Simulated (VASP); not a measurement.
# Si (I4_1/amd) in VASP: notebook

The runs below take Si through single point, with r2SCAN.

Program: VASP 6.6.1. These are calculated values, not measurements. Logs are shortened: lines on timing, memory, paths and dates and some standing lists are left out, and cuts for length are marked.

## Step 1: The cell of the first run

It takes space group I4_1/amd (No. 141, tetragonal). The conventional cell has a = 4.594 Å, b = 4.594 Å, c = 2.833 Å, α = 90.00°, β = 90.00°, γ = 90.00°. Si (site symmetry -4m2) has 10 Si at 2.40 to 3.13 Å within 3.2 Å.

## Step 2: Single point, r2SCAN

POSCAR

```
Si
1.0
   -2.2972178472      2.2972178472      1.4164681727
    2.2972178472     -2.2972178472      1.4164681727
    2.2972178472      2.2972178472     -1.4164681727
Si
2
Direct
    0.2500000000      0.7500000000      0.5000000000
    0.5000000000      0.5000000000      0.0000000000
```

INCAR.step1

```
SYSTEM = Si
  PREC = Accurate
  ENCUT = 520
  ISMEAR = 0
  SIGMA = 0.15
  LREAL = .FALSE.
  LASPH = .TRUE.
  NELM = 100
  NBANDS = 11
  GGA = PE
  ALGO = Normal
  EDIFF = 1E-4
  LWAVE = .TRUE.
  LCHARG = .FALSE.
```

INCAR.step2

```
SYSTEM = Si
  PREC = Accurate
  ENCUT = 520
  EDIFF = 1E-6
  ISMEAR = 0
  SIGMA = 0.15
  LREAL = .FALSE.
  LASPH = .TRUE.
  NELM = 100
  ALGO = Normal
  ISIF = 2
  LWAVE = .FALSE.
  LCHARG = .FALSE.
  METAGGA = R2SCAN
  LMIXTAU = .TRUE.
  NBANDS = 11
  ISTART = 1
```

KPOINTS

```
Automatic mesh
0
G
  22 22 22
  0 0 0
```

Potentials or basis: VASP PAW PBE potentials, release 64 (Si).

Command:

```
$ cat potpaw_PBE.64/Si/POTCAR > POTCAR
$ cp INCAR.step1 INCAR
$ mpirun -np 1 vasp_std > vasp.out
$ cp INCAR.step2 INCAR
$ mpirun -np 1 vasp_std > vasp.out
```

OUTCAR:

```text
SYSTEM = Si
   PREC = Accurate
   ENCUT = 520
   EDIFF = 1E-6
   ISMEAR = 0
   LREAL = .FALSE.
   LASPH = .TRUE.
   NELM = 100
   ISIF = 2
   METAGGA = R2SCAN
   ISTART = 1

 ion  position               nearest neighbor table
   1  0.250  0.750  0.500-   2 2.40   2 2.40   2 2.40   2 2.40   2 3.13   2 3.13   2 3.13   2 3.13

   2  0.500  0.500  0.000-   1 2.40   1 2.40   1 2.40   1 2.40   1 3.13   1 3.13   1 3.13   1 3.13

  LATTYP: Found a body centered tetragonal cell.
 ALAT       =     4.5944356944
 C/A-ratio  =     0.6166015881

  Lattice vectors:

 A1 = (  -2.2972178472,   2.2972178472,   1.4164681727)
 A2 = (   2.2972178472,  -2.2972178472,   1.4164681727)
 A3 = (   2.2972178472,   2.2972178472,  -1.4164681727)

Analysis of symmetry for initial positions (statically):
=====================================================================
 Subroutine PRICEL returns:
 Original cell was already a primitive cell.

 Routine SETGRP: Setting up the symmetry group for a
 body centered tetragonal supercell.

 Subroutine GETGRP returns: Found 16 space group operations
 (whereof  8 operations were pure point group operations)
 out of a pool of 16 trial point group operations.

The static configuration has the point symmetry D_2d.
 The point group associated with its full space group is D_4h.

Analysis of symmetry for dynamics (positions and initial velocities):
=====================================================================
 Subroutine PRICEL returns:
 Original cell was already a primitive cell.

 Routine SETGRP: Setting up the symmetry group for a
 body centered tetragonal supercell.

 Subroutine GETGRP returns: Found 16 space group operations
 (whereof  8 operations were pure point group operations)
 out of a pool of 16 trial point group operations.

The dynamic configuration has the point symmetry D_2d.
 The point group associated with its full space group is D_4h.

 Subroutine INISYM returns: Found 16 space group operations
 (whereof  8 operations are pure point group operations),
 and found     1 'primitive' translations

----------------------------------------------------------------------------------------

                                     Primitive cell

  volume of cell :      29.9000

  direct lattice vectors                    reciprocal lattice vectors
    -2.297217847  2.297217847  1.416468173     0.000000000  0.217654586  0.352990635
     2.297217847 -2.297217847  1.416468173     0.217654586  0.000000000  0.352990635
     2.297217847  2.297217847 -1.416468173     0.217654586  0.217654586  0.000000000

[... 92 lines left out ...]
   TEBEG  =    0.0;   TEEND  =   0.0 temperature during run
   PSTRESS=    0.0 pullay stress
   NELECT =       8.0000    total number of electrons
   NUPDOWN=      -1.0000    fix difference up-down
   EMIN   =  10.00;   EMAX   =-10.00  energy-range for DOS
   EFERMI =   0.00;   METHOD = LEGACY
   ISMEAR =     0;   SIGMA  =   0.15  broadening in eV -4-tet -1-fermi 0-gaus
   EFERMI_NEDOS =   21; number of points for ismear=-14 and -15
   IALGO  =     38    algorithm
   IMIX   =      4    mixing-type and parameters
     AMIX     =   0.40;   BMIX     =  1.00
     AMIX_MAG =   1.60;   BMIX_MAG =  1.00
  volume/ion in A,a.u.               =      14.95       100.89
  Fermi-wavevector in a.u.,A,eV,Ry     =   1.054908  1.993486 15.140973  1.112830
  Thomas-Fermi vector in A             =   2.190086
   LORBIT       =      0    0 simple, 1 ext, 2 COOP (PROOUT), +10 PAW based schemes
   METAGGA = R2SCAN    functional components
   LHFCALC =     F    Hartree Fock is set to
   AEXX    =    0.0000 exact exchange contribution
   IVDW    =     0    specifies the selected vdW correction
   LEPSILON=     F    determine dielectric tensor
   LRPA    =     F    only Hartree local field effects (RPA)
 non-spin polarized calculation
 Gauss-broadening in eV      SIGMA  =   0.15
  energy-cutoff  :      520.00
  volume of cell :       29.90
 maximum number of plane-waves:       822
   NGX = 13   NGY = 13   NGZ = 13

 number of electron       8.0000000 magnetization

 Free energy of the ion-electron system (eV)
  ---------------------------------------------------
  ext. energy  EPLUGINS =         0.00000000
  ---------------------------------------------------
  free energy    TOTEN  =       -16.61401856 eV

  energy without entropy =      -16.60671207  energy(sigma->0) =      -16.61036532

 E-fermi :   9.3823     XC(G=0): -11.5638

 val. band max:        9.3748782912   @ k =  -0.3182   0.4545   0.0909
 cond. band min:       9.3825923493   @ k =  -0.3636   0.3636   0.1818
 fundamental gap:      0.0077140581
 Fermi energy:         9.3822511704

 k-point     1 :       0.0000    0.0000    0.0000
  band No.  band energies     occupation
      1      -5.2775      2.00000
      2       7.2803      2.00000
      3       7.2803      2.00000
      4       9.2398      1.82063
      5      11.5886      0.00000
      6      16.1970      0.00000
      7      17.2586      0.00000
      8      19.0157      0.00000
      9      19.0157      0.00000
     10      20.3278      0.00000
     11      21.2870      0.00000
[... 309 lines left out ...]
 k-point    24 :      -0.4545    0.0455    0.0000
  band No.  band energies     occupation
      1      -0.7439      2.00000
      2       3.2687      2.00000
      3       6.1586      2.00000
      4       7.1084      2.00000
      5       9.0290      1.99913
      6      11.2559      0.00000
      7      14.5943      0.00000
      8      15.8557      0.00000
      9      19.0964      0.00000
     10      20.9506      0.00000
     11      23.6593      0.00000

 [... further k-points ...]

------------------------ aborting loop because EDIFF is reached ----------------------------------------

  FORCE on cell =-STRESS in cart. coord.  units (eV):
  Direction    XX          YY          ZZ          XY          YZ          ZX
  --------------------------------------------------------------------------------------
  -------------------------------------------------------------------------------------
  Total        1.5634466      1.5634466     -0.1155721      0.0000000     -0.0000000      0.0000000
  in kB       83.7765455     83.7765455     -6.1928743      0.0000000     -0.0000000      0.0000000
  external PRESSURE =      53.7867389 kB  Pullay stress =       0.0000000 kB

 VOLUME and BASIS-vectors are now :
 -----------------------------------------------------------------------------
  energy-cutoff  :      520.00
  volume of cell :       29.90
      direct lattice vectors                 reciprocal lattice vectors
    -2.297217847  2.297217847  1.416468173     0.000000000  0.217654586  0.352990635
     2.297217847 -2.297217847  1.416468173     0.217654586  0.000000000  0.352990635
     2.297217847  2.297217847 -1.416468173     0.217654586  0.217654586  0.000000000

 POSITION                                       TOTAL-FORCE (eV/Angst)
 -----------------------------------------------------------------------------------
      2.29722      0.00000      0.70823        -0.000000      0.000000     -0.000000
      0.00000      0.00000      1.41647         0.000000     -0.000000      0.000000
 -----------------------------------------------------------------------------------
    total drift:                                0.000000      0.000000      0.000000

  FREE ENERGIE OF THE ION-ELECTRON SYSTEM (eV)
  ---------------------------------------------------
  free  energy   TOTEN  =       -16.6140185639 eV

  energy  without entropy=      -16.6067120697  energy(sigma->0) =      -16.61036532
```

OSZICAR.step1:

```text
N       E                     dE             d eps       ncg     rms          rms(c)
DAV:   1     0.531910875518E+01    0.53191E+01   -0.33951E+03 18356   0.608E+02
DAV:   2    -0.982679697526E+01   -0.15146E+02   -0.14650E+02 23483   0.837E+01
DAV:   3    -0.102261493684E+02   -0.39935E+00   -0.39658E+00 23950   0.113E+01
DAV:   4    -0.102277137951E+02   -0.15644E-02   -0.15642E-02 22395   0.886E-01
DAV:   5    -0.102277205582E+02   -0.67631E-05   -0.67621E-05 23396   0.532E-02    0.446E+00
DAV:   6    -0.101995133426E+02    0.28207E-01   -0.13390E-02 21765   0.526E-01    0.261E+00
DAV:   7    -0.101851639192E+02    0.14349E-01   -0.27243E-02 21651   0.805E-01    0.179E-01
DAV:   8    -0.101851518271E+02    0.12092E-04   -0.20788E-03 21213   0.266E-01    0.518E-02
DAV:   9    -0.101851401844E+02    0.11643E-04   -0.44787E-05 12350   0.402E-02
   1 F= -.10185140E+02 E0= -.10181261E+02  d E =-.775775E-02
```

Wall time 21 min (1 thread of Intel Xeon 8259CL, shared host); peak memory 0.33 GiB.

Results:

```
Free energy            : -16.6140 eV
Pressure               : 5.4 GPa
Band gap on the k mesh : zero (bands 4 and 5 overlap by 8.12 eV)
```

Stress tensor (GPa, compression positive):
```
 8.38  0.00  0.00
 0.00  8.38  0.00
 0.00  0.00 -0.62
```

Caveat: the stress differs along the axes, from -1 to 8 GPa; the PAW data sets were made with another functional, which shifts forces and pressure a little.

## Step 3: Single point, r2SCAN

POSCAR

```
Si
1.0
   -2.4038608938      2.4038608938      1.2935776971
    2.4038608938     -2.4038608938      1.2935776971
    2.4038608938      2.4038608938     -1.2935776971
Si
2
Direct
    0.2500000000      0.7500000000      0.5000000000
    0.5000000000      0.5000000000      0.0000000000
```

INCAR.step1, as its differences from that of step 2:

```diff
@@ -7,3 +7,3 @@
   LASPH = .TRUE.
-  NELM = 100
+  NELM = 60
   NBANDS = 11
```

INCAR.step2, as its differences from that of step 2:

```diff
@@ -8,3 +8,3 @@
   LASPH = .TRUE.
-  NELM = 100
+  NELM = 60
   ALGO = Normal
```

KPOINTS

```
regular mesh
0
G
  22 22 22
  0 0 0
```

Potentials or basis: VASP PAW PBE potentials, release 64 (Si).

Command:

```
$ cat potpaw_PBE.64/Si/POTCAR > POTCAR
$ cp INCAR.step1 INCAR
$ mpirun -np 1 vasp_std > vasp.out
$ cp INCAR.step2 INCAR
$ mpirun -np 1 vasp_std > vasp.out
```

OUTCAR:

```text
SYSTEM = Si
   PREC = Accurate
   ENCUT = 520
   EDIFF = 1E-6
   ISMEAR = 0
   LREAL = .FALSE.
   LASPH = .TRUE.
   NELM = 60
   ISIF = 2
   METAGGA = R2SCAN
   ISTART = 1

 ion  position               nearest neighbor table
   1  0.250  0.750  0.500-   2 2.49   2 2.49   2 2.49   2 2.49   2 3.09   2 3.09   2 3.09   2 3.09

   2  0.500  0.500  0.000-   1 2.49   1 2.49   1 2.49   1 2.49   1 3.09   1 3.09   1 3.09   1 3.09

  LATTYP: Found a body centered tetragonal cell.
 ALAT       =     4.8077217876
 C/A-ratio  =     0.5381250223

  Lattice vectors:

 A1 = (  -2.4038608938,   2.4038608938,   1.2935776971)
 A2 = (   2.4038608938,  -2.4038608938,   1.2935776971)
 A3 = (   2.4038608938,   2.4038608938,  -1.2935776971)

Analysis of symmetry for initial positions (statically):
=====================================================================
 Subroutine PRICEL returns:
 Original cell was already a primitive cell.

 Routine SETGRP: Setting up the symmetry group for a
 body centered tetragonal supercell.

 Subroutine GETGRP returns: Found 16 space group operations
 (whereof  8 operations were pure point group operations)
 out of a pool of 16 trial point group operations.

[... 177 lines left out ...]
      5      11.1386      0.00000
      6      17.4887      0.00000
      7      18.7584      0.00000
      8      18.7584      0.00000
      9      20.0804      0.00000
     10      20.1047      0.00000
     11      21.1966      0.00000
[... 309 lines left out ...]
 k-point    24 :      -0.4545    0.0455    0.0000
  band No.  band energies     occupation
      1      -0.1580      2.00000
      2       4.3685      2.00000
      3       5.8414      2.00000
      4       7.2503      2.00000
      5       9.1803      1.96811
      6      11.7517      0.00000
      7      13.9378      0.00000
      8      15.7657      0.00000
      9      17.7149      0.00000
     10      20.2458      0.00000
     11      22.7102      0.00000

 [... further k-points ...]

------------------------ aborting loop because EDIFF is reached ----------------------------------------

  FORCE on cell =-STRESS in cart. coord.  units (eV):
  Direction    XX          YY          ZZ          XY          YZ          ZX
  --------------------------------------------------------------------------------------
  -------------------------------------------------------------------------------------
  Total        0.2376294      0.2376294      0.6276822      0.0000000      0.0000000      0.0000000
  in kB       12.7332592     12.7332592     33.6340522      0.0000000      0.0000000      0.0000000
  external PRESSURE =      19.7001902 kB  Pullay stress =       0.0000000 kB

 VOLUME and BASIS-vectors are now :
 -----------------------------------------------------------------------------
  energy-cutoff  :      520.00
  volume of cell :       29.90
      direct lattice vectors                 reciprocal lattice vectors
    -2.403860894  2.403860894  1.293577697     0.000000000  0.207998725  0.386524908
     2.403860894 -2.403860894  1.293577697     0.207998725  0.000000000  0.386524908
     2.403860894  2.403860894 -1.293577697     0.207998725  0.207998725  0.000000000

 POSITION                                       TOTAL-FORCE (eV/Angst)
 -----------------------------------------------------------------------------------
      2.40386      0.00000      0.64679        -0.000000      0.000000      0.000000
      0.00000      0.00000      1.29358         0.000000     -0.000000     -0.000000
 -----------------------------------------------------------------------------------
    total drift:                                0.000000      0.000000      0.000000

  FREE ENERGIE OF THE ION-ELECTRON SYSTEM (eV)
  ---------------------------------------------------
  free  energy   TOTEN  =       -16.6781372000 eV

  energy  without entropy=      -16.6706250337  energy(sigma->0) =      -16.67438112
```

Wall time 24 min (1 thread of Intel Xeon 8259CL, shared host); peak memory 0.33 GiB.

What came out:

```yaml
Free_energy: -16.6781 eV
Pressure: 2.0 GPa
Band_gap_on_the_k_mesh: zero (bands 4 and 5 overlap by 6.73 eV)
```

Caveat: the PAW data sets were made with another functional, which shifts forces and pressure a little.

[end of part 1 of 2]

The gap in the log of VASP goes by the Fermi energy; the results here count the filled bands.